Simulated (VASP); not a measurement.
Crystal: Cs.

```
CELL_PARAMETERS angstrom
0.00000 5.20040 5.20040
5.20040 0.00000 5.20040
5.20040 5.20040 0.00000
ATOMIC_POSITIONS crystal
Cs 0.50000 0.50000 0.50000
Cs 0.75000 0.75000 0.75000
```

This isn't the form of Cs at room conditions, which is bcc.

- Program: VASP 6.6.1
- Task: relaxation of cell and atoms
- Functional: PBEsol
- Potentials or basis: VASP PAW PBE potentials, release 64 (Cs_sv)
- Cutoff: 600 eV
- k mesh: 10 × 10 × 10
- Occupations: gaussian, width 0.1 eV
- Spin: no spin polarisation

At the start: pressure 0.2 GPa; volume 140.64 Å³/atom.

Task: How do energy, volume and symmetry change on relaxing?

Result: Over 7 steps the energy falls by 17.3 meV/atom and the volume is 171.63 Å³/atom (+22.0 %); space group Fd-3m (No. 227, to 0.1 Å) before and after.

The path:
| step | energy change (eV) | largest force (eV/Å) | pressure (GPa) | volume (Å³) |
| --- | --- | --- | --- | --- |
| 1 | 0.0000 | 0.0000 | 0.20 | 281.28 |
| 2 | -0.0082 | 0.0000 | 0.17 | 288.42 |
| 3 | -0.0259 | 0.0000 | 0.09 | 310.57 |
| 4 | -0.0319 | 0.0000 | -0.02 | 358.21 |
| 5 | -0.0344 | 0.0000 | -0.01 | 348.10 |
| 6 | -0.0343 | 0.0000 | 0.01 | 337.26 |
| 7 | -0.0345 | 0.0000 | 0.00 | 343.25 |

Final structure:
```
CELL_PARAMETERS angstrom
0.00000 5.55728 5.55728
5.55728 0.00000 5.55728
5.55728 5.55728 0.00000
ATOMIC_POSITIONS crystal
Cs 0.50000 0.50000 0.50000
Cs 0.75000 0.75000 0.75000
```

Caveat: the volume moved by over 15 % at a fixed basis, so the end points are rough; the PAW data sets were made with another functional, which shifts forces and pressure a little.

Timing: the PBEsol cell relaxation behind this (2 atoms in its input) took 44 min of wall time on one MPI rank of Intel Xeon 6975P-C (Granite Rapids). Command: `mpirun -np 1 vasp_std > vasp.out`. The host was shared with other jobs.
